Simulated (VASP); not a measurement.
Set up this calculation in VASP 6.6.1, as the native input.

```
Task                   : single point
Functional             : PBEsol
Dispersion             : D3(BJ)
Potentials or basis    : VASP PAW PBE potentials, release 64 (Na_pv, H, F)
Cutoff                 : 600 eV
k mesh                 : 9 × 9 × 9
Occupations            : gaussian, width 0.05 eV
Spin                   : no spin polarisation
Dipole correction      : no
Further INCAR settings : ALGO = Normal; EDIFF = 1e-06; NBANDS = 19
```

The structure of NaHF2 lies in POSCAR:

```
NaHF2
1.0
    1.6446179532      0.8695393768      4.9040734464
   -1.7831495266      1.1094831004      4.9040734464
    0.1385315734     -1.9790224772      4.9040734464
Na H F
1 1 2
Direct
    0.0000000000      0.0000000000      0.0000000000
    0.5000000000      0.5000000000      0.5000000000
    0.4168825606      0.4168825606      0.4168825606
    0.5831174394      0.5831174394      0.5831174394
```

This cell differs from its parent crystal: engineering shear strain xy -0.1400, normal strain along z +0.0733.

These files were run (other wordings do the same):

INCAR

```
SYSTEM = NaHF2
PREC = Accurate
ENCUT = 600
EDIFF = 1E-6
ISMEAR = 0
SIGMA = 0.05
LREAL = .False.
LASPH = .True.
NELM = 120
ALGO = Normal
ISIF = 2
LWAVE = .False.
LCHARG = .False.
GGA = PS
IVDW = 12
NBANDS = 19
GGA_COMPAT = .False.
```

KPOINTS

```
regular mesh
0
Gamma
  9 9 9
  0 0 0
```

Potentials or basis: VASP PAW PBE potentials, release 64 (Na_pv, H, F).

The run is started by

```console
$ cat potpaw_PBE.64/Na_pv/POTCAR potpaw_PBE.64/H/POTCAR potpaw_PBE.64/F/POTCAR > POTCAR
$ mpirun -np 1 vasp_std > vasp.out
```

Results of the run:

```json
{
  "Pressure": "-5.7 GPa",
  "Largest force": "1.501 eV/Å",
  "Band gap on the k mesh": "6.49 eV (least direct gap 6.66 eV)",
  "Dispersion energy per atom": "-0.067 eV"
}
```

Caveat: the cell differs from its parent crystal (engineering shear strain xy -0.1400, normal strain along z +0.0733); the cell stands under tension; the PAW data sets were made with another functional, which shifts forces and pressure a little; an odd mesh through Γ misses points on the zone boundary, where band edges can lie.

Wall time 18 min on 1 thread of Intel Xeon 8259CL, on a shared host, peak memory 0.54 GiB.
